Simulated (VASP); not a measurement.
# PaB (Fm-3m) in VASP: further runs, part 2 of 2

VASP 6.6.1. The steps go on from the part before.

## 3. Single point, r2SCAN, collinear spin

This run uses another cell than the first one, of 18.08 Å³/atom.

POSCAR reads:

```
PaB
1.0
    0.0000000000      2.6246029246      2.6246029246
    2.6246029246      0.0000000000      2.6246029246
    2.6246029246      2.6246029246      0.0000000000
Pa B
1 1
Direct
    0.5000000000      0.5000000000      0.5000000000
    0.0000000000      0.0000000000      0.0000000000
```

INCAR.step1 reads:

```
PREC     = Accurate       # precision mode
ENCUT    = 520            # plane-wave cutoff, eV
ISMEAR   = 0              # smearing method
SIGMA    = 0.05           # smearing width, eV
LREAL    = F              # projectors in reciprocal space
LASPH    = T              # aspherical terms in the spheres
NELM     = 150            # most SCF steps
ISPIN    = 2              # spin polarisation
MAGMOM   = 0.05 0         # initial moments
LMAXMIX  = 6              # l up to which the mixer works
NBANDS   = 19             # bands
GGA      = PE             # functional
ALGO     = Normal         # electronic algorithm
EDIFF    = 1E-4           # SCF threshold, eV
LWAVE    = T              # write WAVECAR
LCHARG   = F              # write CHGCAR
```

INCAR.step2 reads:

```
PREC     = Accurate       # precision mode
ENCUT    = 520            # plane-wave cutoff, eV
EDIFF    = 1E-7           # SCF threshold, eV
ISMEAR   = 0              # smearing method
SIGMA    = 0.05           # smearing width, eV
LREAL    = F              # projectors in reciprocal space
LASPH    = T              # aspherical terms in the spheres
NELM     = 150            # most SCF steps
ALGO     = Normal         # electronic algorithm
ISIF     = 2              # what is computed and relaxed
LWAVE    = F              # write WAVECAR
LCHARG   = F              # write CHGCAR
ISPIN    = 2              # spin polarisation
MAGMOM   = 0.05 0         # initial moments
LORBIT   = 11             # projections on sites
LMAXMIX  = 6              # l up to which the mixer works
METAGGA  = R2SCAN         # meta-GGA
LMIXTAU  = T            
NBANDS   = 19             # bands
ISTART   = 1
```

KPOINTS reads:

```
Automatic mesh
0
Gamma
  12 12 12
```

Potentials or basis: VASP PAW PBE potentials, release 64 (Pa, B).

Started as:

```sh
cat potpaw_PBE.64/Pa/POTCAR potpaw_PBE.64/B/POTCAR > POTCAR
cp INCAR.step1 INCAR
mpirun -np 1 vasp_std > vasp.out
cp INCAR.step2 INCAR
mpirun -np 1 vasp_std > vasp.out
```

OUTCAR:

```text
PREC = Accurate
   ENCUT = 520
   EDIFF = 1E-7
   ISMEAR = 0
   LREAL = F
   LASPH = T
   NELM = 150
   ISIF = 2
   ISPIN = 2
   LORBIT = 11
   METAGGA = R2SCAN
   ISTART = 1

 ion  position               nearest neighbor table
   1  0.500  0.500  0.500-   2 2.62   2 2.62   2 2.62   2 2.62   2 2.62   2 2.62
   2  0.000  0.000  0.000-   1 2.62   1 2.62   1 2.62   1 2.62   1 2.62   1 2.62

  LATTYP: Found a face centered cubic cell.
 ALAT       =     5.2492058492

  Lattice vectors:

 A1 = (   0.0000000000,   2.6246029246,   2.6246029246)
 A2 = (   2.6246029246,   0.0000000000,   2.6246029246)
 A3 = (   2.6246029246,   2.6246029246,   0.0000000000)

Analysis of symmetry for initial positions (statically):
=====================================================================
 Subroutine PRICEL returns:
 Original cell was already a primitive cell.

 Routine SETGRP: Setting up the symmetry group for a
 face centered cubic supercell.

 Subroutine GETGRP returns: Found 48 space group operations
 (whereof 48 operations were pure point group operations)
[... 724 lines left out ...]
      2      -8.7786      1.00000
      3      -8.7786      1.00000
      4      -8.7786      1.00000
      5       1.2350      1.00000
      6       8.8289      1.00000
[... 517 lines left out ...]
     18      16.2794      0.00000
     19      20.2050      0.00000

 [... further k-points ...]
[... 5 lines left out ...]
  --------------------------------------------------------------------------------------
  -------------------------------------------------------------------------------------
  Total       -0.0082210     -0.0082210     -0.0082210     -0.0000000      0.0000000      0.0000000
  in kB       -0.3642628     -0.3642628     -0.3642628     -0.0000000      0.0000000      0.0000000
  external PRESSURE =      -0.3642628 kB  Pullay stress =       0.0000000 kB

 VOLUME and BASIS-vectors are now :
 -----------------------------------------------------------------------------
  energy-cutoff  :      520.00
  volume of cell :       36.16
      direct lattice vectors                 reciprocal lattice vectors
     0.000000000  2.624602925  2.624602925    -0.190505008  0.190505008  0.190505008
     2.624602925  0.000000000  2.624602925     0.190505008 -0.190505008  0.190505008
     2.624602925  2.624602925  0.000000000     0.190505008  0.190505008 -0.190505008

 POSITION                                       TOTAL-FORCE (eV/Angst)
 -----------------------------------------------------------------------------------
      2.62460      2.62460      2.62460        -0.000000     -0.000000     -0.000000
      0.00000      0.00000      0.00000         0.000000      0.000000      0.000000
 -----------------------------------------------------------------------------------
    total drift:                                0.000000      0.000000      0.000000

  FREE ENERGIE OF THE ION-ELECTRON SYSTEM (eV)
  ---------------------------------------------------
  free  energy   TOTEN  =       -84.3098225799 eV

  energy  without entropy=      -84.3067222314  energy(sigma->0) =      -84.30827241

 total charge

# of ion       s       p       d       f       tot
--------------------------------------------------
    1        2.181   5.943   1.467   1.011  10.601
    2        0.773   1.056   0.000   0.000   1.829
--------------------------------------------------
tot          2.954   6.999   1.467   1.011  12.431

 magnetization (x)

# of ion       s       p       d       f       tot
--------------------------------------------------
    1       -0.000  -0.000  -0.000  -0.000  -0.000
    2        0.000   0.000   0.000   0.000   0.000
--------------------------------------------------
tot         -0.000   0.000  -0.000  -0.000  -0.000
```

OSZICAR.step1:

```text
N       E                     dE             d eps       ncg     rms          rms(c)
DAV:   1     0.117523300582E+03    0.11752E+03   -0.65083E+03  5488   0.864E+02
DAV:   2    -0.260961232453E+01   -0.12013E+03   -0.10712E+03  5643   0.204E+02
DAV:   3    -0.164894297299E+02   -0.13880E+02   -0.13160E+02  6516   0.743E+01
DAV:   4    -0.177764981679E+02   -0.12871E+01   -0.12770E+01  9036   0.191E+01
DAV:   5    -0.177923966899E+02   -0.15899E-01   -0.15886E-01  7099   0.175E+00    0.495E+01
DAV:   6    -0.163362684248E+02    0.14561E+01   -0.60171E+00  7994   0.154E+01    0.219E+01
DAV:   7    -0.163001950752E+02    0.36073E-01   -0.13886E+00  7703   0.113E+01    0.203E+01
DAV:   8    -0.161604312676E+02    0.13976E+00   -0.37538E-01  7911   0.489E+00    0.343E+00
DAV:   9    -0.161574247974E+02    0.30065E-02   -0.21112E-02  8279   0.110E+00    0.845E-01
DAV:  10    -0.161573934686E+02    0.31329E-04   -0.94397E-04  8023   0.222E-01
   1 F= -.16157393E+02 E0= -.16155585E+02  d E =-.361775E-02  mag=     0.0004
```

Wall time 3.3 min (1 thread of Intel Xeon 6975P-C (Granite Rapids), shared host); peak memory 0.26 GiB.

What came out:

* Free energy: -84.3098 eV
* Pressure: 0.0 GPa
* Band gap on the k mesh: zero (filled and empty bands overlap)
* Net moment: 0.00 μB per cell
* Valence electrons inside the program's atomic spheres: Pa 10.60; B 1.83

Caveat: the PAW data sets were made with another functional, which shifts forces and pressure a little; spin-orbit coupling is left out, which moves the levels of the heavy elements.

## 4. Single point, r2SCAN, collinear spin (18.44 Å³/atom)

This run uses another cell than the first one, of 18.44 Å³/atom.

POSCAR reads:

```
PaB
1.0
    0.0000000000      2.6419849075      2.6419849075
    2.6419849075      0.0000000000      2.6419849075
    2.6419849075      2.6419849075      0.0000000000
Pa B
1 1
Direct
    0.5000000000      0.5000000000      0.5000000000
    0.0000000000      0.0000000000      0.0000000000
```

INCAR.step1 reads:

```
  PREC = Accurate
  ENCUT = 520
  ISMEAR = 0
  SIGMA = 0.05
  LREAL = F
  LASPH = T
  NELM = 150
  ISPIN = 2
  MAGMOM = 0.05 0
  LMAXMIX = 6
  NBANDS = 19
  GGA = PE
  ALGO = Normal
  EDIFF = 1E-4
  LWAVE = T
  LCHARG = F
```

INCAR.step2 reads:

```
  PREC = Accurate
  ENCUT = 520
  EDIFF = 1E-6
  ISMEAR = 0
  SIGMA = 0.05
  LREAL = F
  LASPH = T
  NELM = 150
  ALGO = Normal
  ISIF = 2
  LWAVE = F
  LCHARG = F
  ISPIN = 2
  MAGMOM = 0.05 0
  LORBIT = 11
  LMAXMIX = 6
  METAGGA = R2SCAN
  LMIXTAU = T
  NBANDS = 19
  ISTART = 1
```

KPOINTS reads:

```
regular mesh
0
Gamma
  12 12 12
```

Started as:

```sh
cat potpaw_PBE.64/Pa/POTCAR potpaw_PBE.64/B/POTCAR > POTCAR
cp INCAR.step1 INCAR
mpirun -np 1 vasp_std > vasp.out
cp INCAR.step2 INCAR
mpirun -np 1 vasp_std > vasp.out
```

Run time: 2.7 min. Hardware: 1 thread of Intel Xeon 6975P-C (Granite Rapids), shared host; peak memory 0.25 GiB.

The run converged. Its results:

* Free energy: -84.3043 eV
* Pressure: -2.5 GPa
* Band gap on the k mesh: zero (filled and empty bands overlap)
* Net moment: 0.00 μB per cell
* Valence electrons inside the program's atomic spheres: Pa 10.55; B 1.81

Levels at points of the mesh, in eV from the Fermi level:
Spin up:
```
           k point  band 4  band 5  band 6  band 7  band 8  band 9  band 10  band 11  band 12  band 13
(0.00, 0.00, 0.00)  -18.33   -8.19   -0.62   -0.62   -0.62    0.36     1.63     1.63     1.63     2.01
(0.50, 0.00, 0.00)  -18.47   -4.10   -3.98   -1.82   -1.82    0.85     1.00     1.00     1.69     1.69
(0.50, 0.50, 0.00)  -18.88   -7.24   -1.46   -0.05   -0.05    1.13     1.17     1.51     1.51     1.53
```
Spin down:
| k point | band 4 | band 5 | band 6 | band 7 | band 8 | band 9 | band 10 | band 11 | band 12 | band 13 |
| --- | --- | --- | --- | --- | --- | --- | --- | --- | --- | --- |
| (0.00, 0.00, 0.00) | -18.33 | -8.19 | -0.62 | -0.62 | -0.62 | 0.36 | 1.63 | 1.63 | 1.63 | 2.01 |
| (0.50, 0.00, 0.00) | -18.47 | -4.10 | -3.98 | -1.82 | -1.82 | 0.85 | 1.00 | 1.00 | 1.69 | 1.69 |
| (0.50, 0.50, 0.00) | -18.88 | -7.24 | -1.46 | -0.05 | -0.05 | 1.13 | 1.17 | 1.51 | 1.51 | 1.53 |

Caveat: the PAW data sets were made with another functional, which shifts forces and pressure a little; spin-orbit coupling is left out, which moves the levels of the heavy elements.

## 5. Overview

| level | cell | k mesh | gap on the mesh (eV) | pressure (GPa) | moment (μB) |
| --- | --- | --- | --- | --- | --- |
| PBE | a = 3.689 Å, angles 60.0°, 2 atoms | 6 × 6 × 6 | none | 0.4 | 0.00 |
| r2SCAN | a = 3.712 Å, angles 60.0°, 2 atoms | 12 × 12 × 12 | none | 0.0 | 0.00 |
| r2SCAN | a = 3.736 Å, angles 60.0°, 2 atoms | 12 × 12 × 12 | none | -2.5 | 0.00 |

Alike in all rows: task single point; potentials or basis VASP PAW PBE potentials, release 64 (Pa, B); spin collinear; cutoff (eV) 520; smearing gaussian 0.05 eV.

Caveats: spin-orbit coupling is left out, which moves the levels of the heavy elements; the PAW data sets were made with another functional, which shifts forces and pressure a little (at least some runs).

Total energies depend on the potentials used, so only differences within one code and one set of settings carry meaning.
